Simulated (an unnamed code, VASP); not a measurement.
# GaP2 in VASP and in the unnamed code

```
Ga P
1.0
    -3.65320    3.65320    2.33695
     3.65320   -3.65320    2.33695
     3.65320    3.65320   -2.33695
Ga P
2 4
Direct
  0.75000 0.25000 0.50000
  0.00000 0.00000 0.00000
  0.37500 0.55997 0.68497
  0.30997 0.12500 0.68497
  0.87500 0.69003 0.31503
  0.44003 0.62500 0.31503
```

Change from the starting cell: species swapped into the CdAs2 type (I4_122, No. 98).

Alike in both runs: functional PBE; k mesh 4 × 4 × 4; occupations gaussian, width 0.2 eV; no spin polarisation.

The unnamed code relaxed the structure, and its values are those at the end. VASP's run is a single point on that final structure, the one shown.

|  | VASP | unnamed code |
| --- | --- | --- |
| version | VASP 6.6.1 | unnamed code |
| potentials or method | VASP PAW PBE potentials, release 64 (Ga_d, P) | scalar-relativistic, plane waves, PAW |
| plane-wave cutoff (eV) | 520 | 420 |
| valence electrons in the cell | 46 | 46 |

|  | VASP | unnamed code | unnamed code less VASP |
| --- | --- | --- | --- |
| gap on the k mesh at the Fermi level (eV) | none | none | - |
| pressure (GPa) | 0.0 | 0.0 | +0.08 |
| rms of the force components (eV/Å) | 0.015 | 0.006 | -0.0086 |

A gap of «none» marks a metal or a gap that the smearing closes. The functional is the same, so the differences come from potentials, cutoffs and numerics.

The k mesh is coarse, so the values compare programs but aren't converged.

How long it took:

- unnamed code: 20 s of wall time on 1 thread of an Intel Xeon 6975P-C (Granite Rapids), started by `dft run input.yaml --threads 1 --pin off --max-ram 2560MiB --backend cpu --events-out ev --progress --plain --runs-dir out`.

Each run was timed once on a host shared with other jobs, which can slow it. The unnamed code's time covers its whole relaxation, of 7 steps. The unnamed code was a development build. These times show the scale of the cost.
